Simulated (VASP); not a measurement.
Wanted: the native input for a VASP 6.6.1 run.

```
Task                   : single point
Functional             : LDA
Potentials or basis    : VASP PAW LDA potentials, release 64 (Ca_sv, C)
Cutoff                 : 520 eV
k mesh                 : 10 × 10 × 10
Occupations            : gaussian, width 0.05 eV
Spin                   : no spin polarisation
Dipole correction      : no
Further INCAR settings : ALGO = Normal; EDIFF = 1e-07; NBANDS = 16
```

The structure of CaC2 lies in POSCAR:

```
CaC2
1.0
   -1.9342985994      1.9342985994      3.2021112425
    1.9342985994     -1.9342985994      3.2021112425
    1.9342985994      1.9342985994     -3.2021112425
Ca C
1 2
Direct
    0.0000000000      0.0000000000      0.0000000000
    0.5720435569      0.5978927200     -0.0258491631
    0.3762581169      0.4021072800     -0.0258491631
```

This cell differs from its parent crystal: all C atoms moved -0.100 Å, as atom 2 along Cartesian [0 1 0].

The input as run:

INCAR

```
SYSTEM = CaC2
  PREC = Accurate
  ENCUT = 520
  EDIFF = 1E-7
  ISMEAR = 0
  SIGMA = 0.05
  LREAL = .False.
  LASPH = .True.
  NELM = 100
  ALGO = Normal
  ISIF = 2
  LWAVE = .False.
  LCHARG = .True.
  GGA = CA
  LELF = .True.
  LVHAR = .True.
  NBANDS = 16
```

KPOINTS

```
Automatic mesh
0
Gamma
  10 10 10
  0 0 0
```

Potentials or basis: VASP PAW LDA potentials, release 64 (Ca_sv, C).

The run is started by

```bash
$ cat potpaw_LDA.64/Ca_sv/POTCAR potpaw_LDA.64/C/POTCAR > POTCAR
$ mpirun -np 1 vasp_std > vasp.out
```

It gave:

| Item | Value |
| --- | --- |
| Pressure | -3.9 GPa |
| Largest force | 0.248 eV/Å |
| Band gap on the k mesh | 1.17 eV (least direct gap 2.23 eV) |

Caveat: the cell differs from its parent crystal (all C atoms moved -0.100 Å, as atom 2 along Cartesian [0 1 0]); the cell stands under tension.

Run time: 96 s on 1 thread of Intel(R) Xeon(R) Platinum 8259CL CPU @ 2.50GHz (Skylake/Cascade Lake), on a shared host, peak memory 0.25 GiB.
